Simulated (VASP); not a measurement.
Set up this calculation in VASP 6.6.1, as the native input.

| Property | Result |
| --- | --- |
| Task | single point |
| Functional | PBE |
| Potentials or basis | VASP PAW PBE potentials, release 64 (Ti_sv, Co) |
| Cutoff | 600 eV |
| k mesh | 10 × 10 × 5 |
| Occupations | fermi-dirac, width 0.05 eV |
| Spin | collinear spin, ferromagnetic start |
| Starting moments | [0.0, 0.0, 2.5, 2.5] μB |
| Dipole correction | no |
| Further INCAR settings | ALGO = Normal; EDIFF = 1e-06; NBANDS = 33 |

The structure of TiCo lies in POSCAR:

```
TiCo
1.0
    2.9861109900      0.0000000000      0.0000000000
    0.0000000000      2.9861109900      0.0000000000
    0.0000000000      0.0000000000      5.9722219800
Ti Co
2 2
Direct
    0.0000000000      0.0000000000      0.0000000000
    0.0000000000      0.0000000000      0.5000000000
    0.5000000000      0.5000000000      0.2500000000
    0.5000000000      0.5000000000      0.7500000000
```

One way to write it, as run:

INCAR

```
PREC     = Accurate       # precision mode
ENCUT    = 600            # plane-wave cutoff, eV
EDIFF    = 1E-6           # SCF threshold, eV
ISMEAR   = -1             # smearing method
SIGMA    = 0.05           # smearing width, eV
LREAL    = False          # projectors in reciprocal space
LASPH    = True           # aspherical terms in the spheres
NELM     = 200            # most SCF steps
ALGO     = Normal         # electronic algorithm
ISIF     = 2              # what is computed and relaxed
LWAVE    = False          # write WAVECAR
LCHARG   = False          # write CHGCAR
ISPIN    = 2              # spin polarisation
MAGMOM   = 0 0 2.5 2.5    # initial moments
LORBIT   = 11             # projections on sites
LMAXMIX  = 4              # l up to which the mixer works
GGA      = PE             # functional
NBANDS   = 33             # bands
GGA_COMPAT= False
```

KPOINTS

```
regular mesh
0
Gamma
  10 10 5
```

Potentials or basis: VASP PAW PBE potentials, release 64 (Ti_sv, Co).

Launch:

```console
$ cat potpaw_PBE.64/Ti_sv/POTCAR potpaw_PBE.64/Co/POTCAR > POTCAR
$ mpirun -np 1 vasp_std > vasp.out
```

Results of the run:

- Pressure: -0.6 GPa
- Net moment: 1.72 μB per cell
- Site moments: Ti -0.04; Co +0.95 μB
- Valence electrons inside the program's atomic spheres: Ti 10.29; Co 8.29

Wall time 4.6 min on 1 thread of Oxide Virtual Turin-like Processor, on a shared host, peak memory 0.29 GiB.
